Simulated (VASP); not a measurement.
# ZrO2 (Fm-3m) in VASP: notebook, part 2 of 3

VASP 6.6.1.

### Step 3. Single point, PBE

This run uses another cell than the first one, of 10.93 Å³/atom.

The input, INCAR:

```
SYSTEM = ZrO2
  PREC = Accurate
  ENCUT = 600
  EDIFF = 1E-6
  ISMEAR = 0
  SIGMA = 0.01
  LREAL = .False.
  LASPH = .True.
  NELM = 120
  ALGO = Normal
  ISIF = 2
  LWAVE = .False.
  LCHARG = .True.
  GGA = PE
  LELF = .True.
  LVHAR = .True.
  NBANDS = 19
  GGA_COMPAT = .False.
```

The input, KPOINTS:

```
Automatic mesh
0
Gamma
  8 8 8
  0 0 0
```

The input, POSCAR:

```
ZrO2
1.0
    0.0000000000      2.5407195303      2.5407195303
    2.5407195303      0.0000000000      2.5407195303
    2.5407195303      2.5407195303      0.0000000000
Zr O
1 2
Direct
    0.0000000000      0.0000000000      0.0000000000
    0.2500000000      0.2500000000      0.2500000000
    0.7500000000      0.7500000000      0.7500000000
```

Potentials or basis: VASP PAW PBE potentials, release 64 (Zr_sv, O).

The run is started by

```sh
cat potpaw_PBE.64/Zr_sv/POTCAR potpaw_PBE.64/O/POTCAR > POTCAR
mpirun -np 1 vasp_std > vasp.out
```

OUTCAR:

```text
SYSTEM = ZrO2
   PREC = Accurate
   ENCUT = 600
   EDIFF = 1E-6
   ISMEAR = 0
   LREAL = .False.
   LASPH = .True.
   NELM = 120
   ISIF = 2
   GGA = PE

 ion  position               nearest neighbor table
   1  0.000  0.000  0.000-   3 2.20   3 2.20   3 2.20   2 2.20   2 2.20   2 2.20   3 2.20   2 2.20

   2  0.250  0.250  0.250-   1 2.20   1 2.20   1 2.20   1 2.20
   3  0.750  0.750  0.750-   1 2.20   1 2.20   1 2.20   1 2.20

  LATTYP: Found a face centered cubic cell.
 ALAT       =     5.0814390606

  Lattice vectors:

 A1 = (   0.0000000000,   2.5407195303,   2.5407195303)
 A2 = (   2.5407195303,   0.0000000000,   2.5407195303)
 A3 = (   2.5407195303,   2.5407195303,   0.0000000000)

Analysis of symmetry for initial positions (statically):
=====================================================================
 Subroutine PRICEL returns:
 Original cell was already a primitive cell.

 Routine SETGRP: Setting up the symmetry group for a
 face centered cubic supercell.

 Subroutine GETGRP returns: Found 48 space group operations
 (whereof 48 operations were pure point group operations)
 out of a pool of 48 trial point group operations.

The static configuration has the point symmetry O_h .

Analysis of symmetry for dynamics (positions and initial velocities):
=====================================================================
 Subroutine PRICEL returns:
 Original cell was already a primitive cell.

 Routine SETGRP: Setting up the symmetry group for a
 face centered cubic supercell.

 Subroutine GETGRP returns: Found 48 space group operations
 (whereof 48 operations were pure point group operations)
 out of a pool of 48 trial point group operations.

The dynamic configuration has the point symmetry O_h .

 Subroutine INISYM returns: Found 48 space group operations
 (whereof 48 operations are pure point group operations),
 and found     1 'primitive' translations

----------------------------------------------------------------------------------------

                                     Primitive cell

  volume of cell :      32.8020

  direct lattice vectors                    reciprocal lattice vectors
     0.000000000  2.540719530  2.540719530    -0.196794646  0.196794646  0.196794646
     2.540719530  0.000000000  2.540719530     0.196794646 -0.196794646  0.196794646
     2.540719530  2.540719530  0.000000000     0.196794646  0.196794646 -0.196794646

  length of vectors
     3.593120018  3.593120018  3.593120018     0.340858325  0.340858325  0.340858325

  position of ions in fractional coordinates (direct lattice)
     0.000000000  0.000000000  0.000000000
     0.250000000  0.250000000  0.250000000
     0.750000000  0.750000000  0.750000000

  ion indices of the primitive-cell ions
   primitive index   ion index
                 1           1
                 2           2
                 3           3

----------------------------------------------------------------------------------------

 KPOINTS: Automatic mesh

Automatic generation of k-mesh.
 Grid dimensions read from file:
 generate k-points for:    8    8    8

 Generating k-lattice:

  Cartesian coordinates                     Fractional coordinates (reciprocal lattice)
    -0.024599331  0.024599331  0.024599331     0.125000000  0.000000000  0.000000000
     0.024599331 -0.024599331  0.024599331     0.000000000  0.125000000  0.000000000
     0.024599331  0.024599331 -0.024599331     0.000000000  0.000000000  0.125000000

  Length of vectors
     0.042607291  0.042607291  0.042607291

  Shift w.r.t. Gamma in fractional coordinates (k-lattice)
     0.000000000  0.000000000  0.000000000

 Subroutine IBZKPT returns following result:
 ===========================================

 Found     29 irreducible k-points:

 Following reciprocal coordinates:
            Coordinates               Weight
  0.000000  0.000000  0.000000      1.000000
  0.125000  0.000000  0.000000      8.000000
  0.250000  0.000000  0.000000      8.000000
  0.375000  0.000000  0.000000      8.000000
  0.500000  0.000000  0.000000      4.000000
  0.125000  0.125000  0.000000      6.000000
[... 16 lines left out ...]
  0.500000  0.250000  0.125000     48.000000
 -0.375000  0.250000  0.125000     24.000000
 [... further k-points ...]
   k-points           NKPTS =     29   k-points in BZ     NKDIM =     29   number of bands    NBANDS=     19
   number of dos      NEDOS =    301   number of ions     NIONS =      3
   total plane-waves  NPLWV =  27000
   dimension x,y,z NGX =    30 NGY =   30 NGZ =   30
   dimension x,y,z NGXF=    60 NGYF=   60 NGZF=   60
   ions per type =               1   2
   NGX,Y,Z   is equivalent  to a cutoff of  13.88, 13.88, 13.88 a.u.
   NGXF,Y,Z  is equivalent  to a cutoff of  27.76, 27.76, 27.76 a.u.
 SYSTEM =  ZrO2
   PREC   = accura    normal or accurate (medium, high low for compatibility)
   ISTART =      0    job   : 0-new  1-cont  2-samecut
   ICHARG =      2    charge: 1-file 2-atom 10-const
   ISPIN  =      1    spin polarized calculation?
   LNONCOLLINEAR =      F non collinear calculations
   LSORBIT =      F    spin-orbit coupling
   LASPH  =      T    aspherical Exc in radial PAW
   ENCUT  =  600.0 eV  44.10 Ry    6.64 a.u.   7.18  7.18  7.18*2*pi/ulx,y,z
   NELM   =    120;   NELMIN=  2; NELMDL= -5     # of ELM steps
   EDIFF  = 0.1E-05   stopping-criterion for ELM
   LREAL  =      F    real-space projection
   EDIFFG = 0.1E-04   stopping-criterion for IOM
   NSW    =      0    number of steps for IOM
   IBRION =     -1    ionic relax: 0-MD 1-quasi-New 2-CG
   NFREE  =      0    steps in history (QN), initial steepest desc. (CG)
   ISIF   =      2    stress and relaxation
   ISYM   =      2    0-nonsym 1-usesym 2-fastsym
   POTIM  = 0.5000    time-step for ionic-motion
   TEBEG  =    0.0;   TEEND  =   0.0 temperature during run
   PSTRESS=    0.0 pullay stress
   NELECT =      24.0000    total number of electrons
   NUPDOWN=      -1.0000    fix difference up-down
   EMIN   =  10.00;   EMAX   =-10.00  energy-range for DOS
   EFERMI =   0.00;   METHOD = LEGACY
   ISMEAR =     0;   SIGMA  =   0.01  broadening in eV -4-tet -1-fermi 0-gaus
   EFERMI_NEDOS =   21; number of points for ismear=-14 and -15
   IALGO  =     38    algorithm
   IMIX   =      4    mixing-type and parameters
     AMIX     =   0.40;   BMIX     =  1.00
     AMIX_MAG =   1.60;   BMIX_MAG =  1.00
  volume/ion in A,a.u.               =      10.93        73.79
  Fermi-wavevector in a.u.,A,eV,Ry     =   1.475181  2.787687 29.608424  2.176158
  Thomas-Fermi vector in A             =   2.589861
   LORBIT       =      0    0 simple, 1 ext, 2 COOP (PROOUT), +10 PAW based schemes
   GGA     = PE    functional components
   LHFCALC =     F    Hartree Fock is set to
   AEXX    =    0.0000 exact exchange contribution
   IVDW    =     0    specifies the selected vdW correction
   LEPSILON=     F    determine dielectric tensor
   LRPA    =     F    only Hartree local field effects (RPA)
 non-spin polarized calculation
 Gauss-broadening in eV      SIGMA  =   0.01
  energy-cutoff  :      600.00
  volume of cell :       32.80
 maximum number of plane-waves:      1108
 NGX is ok and might be reduce to    30
   NGX = 15   NGY = 15   NGZ = 15

 number of electron      23.9999996 magnetization

 Free energy of the ion-electron system (eV)
  ---------------------------------------------------
  ext. energy  EPLUGINS =         0.00000000
  ---------------------------------------------------
  free energy    TOTEN  =       -28.56075249 eV

  energy without entropy =      -28.56075249  energy(sigma->0) =      -28.56075249

 E-fermi :   7.3527     XC(G=0): -11.8097

 val. band max:        7.2787587338   @ k =   0.5000   0.5000   0.0000
 cond. band min:      10.6468062605   @ k =   0.0000   0.0000   0.0000
 fundamental gap:      3.3680475267
 Fermi energy:         7.3527058189

 k-point     1 :       0.0000    0.0000    0.0000
  band No.  band energies     occupation
      1     -40.7850      2.00000
      2     -18.6059      2.00000
      3     -18.6059      2.00000
      4     -18.6059      2.00000
      5     -10.9412      2.00000
      6      -8.3658      2.00000
[... 11 lines left out ...]
     18      16.7070      0.00000
     19      21.7061      0.00000
[... 489 lines left out ...]
      3     -18.8878      2.00000
      4     -18.7180      2.00000
      5      -9.5767      2.00000
      6      -8.9493      2.00000
[... 11 lines left out ...]
     18      17.9788      0.00000
     19      21.9395      0.00000

 [... further k-points ...]

------------------------ aborting loop because EDIFF is reached ----------------------------------------

  FORCE on cell =-STRESS in cart. coord.  units (eV):
  Direction    XX          YY          ZZ          XY          YZ          ZX
  --------------------------------------------------------------------------------------
  -------------------------------------------------------------------------------------
  Total        1.0408603      1.0408603      1.0408603      0.0000000     -0.0000000      0.0000000
  in kB       50.8396838     50.8396838     50.8396838      0.0000000     -0.0000000      0.0000000
  external PRESSURE =      50.8396838 kB  Pullay stress =       0.0000000 kB

 VOLUME and BASIS-vectors are now :
 -----------------------------------------------------------------------------
  energy-cutoff  :      600.00
  volume of cell :       32.80
      direct lattice vectors                 reciprocal lattice vectors
     0.000000000  2.540719530  2.540719530    -0.196794646  0.196794646  0.196794646
     2.540719530  0.000000000  2.540719530     0.196794646 -0.196794646  0.196794646
     2.540719530  2.540719530  0.000000000     0.196794646  0.196794646 -0.196794646

 POSITION                                       TOTAL-FORCE (eV/Angst)
 -----------------------------------------------------------------------------------
      0.00000      0.00000      0.00000         0.000000     -0.000000      0.000000
      1.27036      1.27036      1.27036         0.000000      0.000000      0.000000
      3.81108      3.81108      3.81108        -0.000000     -0.000000     -0.000000
 -----------------------------------------------------------------------------------
    total drift:                                0.000000     -0.000000      0.000000

  FREE ENERGIE OF THE ION-ELECTRON SYSTEM (eV)
  ---------------------------------------------------
  free  energy   TOTEN  =       -28.5607524942 eV

  energy  without entropy=      -28.5607524942  energy(sigma->0) =      -28.56075249
```

OSZICAR:

```text
N       E                     dE             d eps       ncg     rms          rms(c)
DAV:   1     0.202914385448E+03    0.20291E+03   -0.15779E+04  1102   0.146E+03
DAV:   2    -0.244443673416E+02   -0.22736E+03   -0.22100E+03  1330   0.366E+02
DAV:   3    -0.344742834843E+02   -0.10030E+02   -0.99570E+01  1440   0.747E+01
DAV:   4    -0.348830529196E+02   -0.40877E+00   -0.40785E+00  1589   0.112E+01
DAV:   5    -0.348876604752E+02   -0.46076E-02   -0.46074E-02  1338   0.128E+00    0.245E+01
DAV:   6    -0.286499465191E+02    0.62377E+01   -0.23027E+01  1188   0.396E+01    0.847E+00
DAV:   7    -0.285911375999E+02    0.58809E-01   -0.98592E-01  1330   0.772E+00    0.686E+00
DAV:   8    -0.285805411141E+02    0.10596E-01   -0.37214E-01  1198   0.569E+00    0.305E+00
DAV:   9    -0.285596975234E+02    0.20844E-01   -0.60082E-02  1215   0.219E+00    0.335E-01
DAV:  10    -0.285609729584E+02   -0.12754E-02   -0.66036E-03  1296   0.766E-01    0.377E-01
DAV:  11    -0.285607251267E+02    0.24783E-03   -0.93044E-04  1195   0.311E-01    0.456E-02
DAV:  12    -0.285607633483E+02   -0.38222E-04   -0.89567E-05  1240   0.733E-02    0.642E-02
DAV:  13    -0.285607517058E+02    0.11642E-04   -0.44025E-05  1300   0.536E-02    0.713E-03
DAV:  14    -0.285607528664E+02   -0.11606E-05   -0.42903E-06  1250   0.210E-02    0.126E-02
DAV:  15    -0.285607524942E+02    0.37219E-06   -0.10011E-06   943   0.928E-03
   1 F= -.28560752E+02 E0= -.28560752E+02  d E =-.590622E-28
```

Wall time 32 s (1 thread of Intel Xeon 8259CL, shared host); peak memory 0.18 GiB.

What came out:

| Quantity | Value |
| --- | --- |
| Free energy | -28.5608 eV |
| Pressure | 5.1 GPa |
| Band gap on the k mesh | 3.37 eV (least direct gap 3.82 eV) |

Caveat: the cell stands under pressure. A k mesh can miss the band edges.

### Step 4. Single point, PBE

This run uses another cell than the first one, of 10.69 Å³/atom.

The input, INCAR:

```
  ALGO = Normal
  EDIFF = 1E-6
  ENCUT = 600
  GGA = PE
  GGA_COMPAT = False
  ISIF = 2
  ISMEAR = 0
  LASPH = True
  LCHARG = False
  LREAL = False
  LWAVE = False
  NBANDS = 19
  NELM = 120
  PREC = Accurate
  SIGMA = 0.01
```

The input, KPOINTS:

```
k-points
0
Gamma
  8 8 8
```

The input, POSCAR:

```
ZrO2
1.0
    0.0000000000      2.5219187124      2.5219187124
    2.5219187124      0.0000000000      2.5219187124
    2.5219187124      2.5219187124      0.0000000000
Zr O
1 2
Direct
    0.0000000000      0.0000000000      0.0000000000
    0.2500000000      0.2500000000      0.2500000000
    0.7500000000      0.7500000000      0.7500000000
```

The run is started by

```sh
cat potpaw_PBE.64/Zr_sv/POTCAR potpaw_PBE.64/O/POTCAR > POTCAR
mpirun -np 1 vasp_std > vasp.out
```

It took 23 s on 1 thread of Intel Xeon 8259CL, shared host; peak memory 0.17 GiB.

The run converged. Its results:

```
Free energy            : -28.5222 eV
Pressure               : 11.1 GPa
Band gap on the k mesh : 3.43 eV (least direct gap 3.90 eV)
```

Levels at points of the mesh, in eV from the valence-band top:
```tsv
k point	band 8	band 9	band 10	band 11	band 12	band 13	band 14	band 15	band 16	band 17
(0.00, 0.00, 0.00)	-5.39	-5.39	-0.54	-0.54	-0.54	3.43	3.43	6.79	9.70	9.70
(0.50, 0.00, 0.00)	-4.35	-2.58	-2.50	-1.66	-1.66	4.10	4.10	6.34	8.75	8.75
(0.50, 0.50, 0.00)	-3.19	-3.19	-1.55	-1.55	0.00	3.90	4.89	6.08	7.52	7.52
```

Caveat: the cell stands under pressure.

[end of part 2 of 3]
